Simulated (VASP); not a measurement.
Crystal: LaGa2.

```
La Ga
1.0
     4.32000    0.00000    0.00000
    -2.16000    3.74123    0.00000
     0.00000    0.00000    4.41600
La Ga
1 2
Direct
  0.00000 0.00000 0.00000
  0.33333 0.66667 0.50000
  0.66667 0.33333 0.50000
```

* Program: VASP 6.6.1
* Task: relaxation of cell and atoms
* Functional: LDA
* Potentials or basis: VASP PAW LDA potentials, release 64 (La, Ga_d)
* Cutoff: 600 eV
* k mesh: 12 × 12 × 10
* Occupations: gaussian, width 0.1 eV
* Spin: no spin polarisation

At the start: pressure -4.3 GPa; volume 23.79 Å³/atom.

Problem. How do energy, volume and symmetry change on relaxing?

Solution. Over 7 steps the energy falls by 19.2 meV/atom and the volume is 22.45 Å³/atom (-5.6 %); space group P6/mmm (No. 191, to 0.1 Å) before and after.

The path:
```csv
step,energy change (eV),largest force (eV/Å),pressure (GPa),volume (Å³)
1,0.0000,0.0000,-4.28,71.37
2,-0.0345,0.0000,3.10,65.01
3,-0.0574,0.0000,-0.05,67.37
4,-0.0574,0.0000,0.13,67.29
5,-0.0574,0.0000,-0.16,67.46
6,-0.0575,0.0000,-0.05,67.38
7,-0.0575,0.0000,0.00,67.35
```

Final structure:
```
La Ga
1.0
     4.23032    0.00000    0.00000
    -2.11516    3.66356    0.00000
     0.00000    0.00000    4.34549
La Ga
1 2
Direct
  0.00000 0.00000 0.00000
  0.33333 0.66667 0.50000
  0.66667 0.33333 0.50000
```

Run time: the LDA cell relaxation behind this (3 atoms in its input) took 9.6 min of wall time on one MPI rank of AMD EPYC 9R45 (Zen 5). The command was `mpirun -np 1 vasp_std > vasp.out`. The host was shared, so the time is rough.
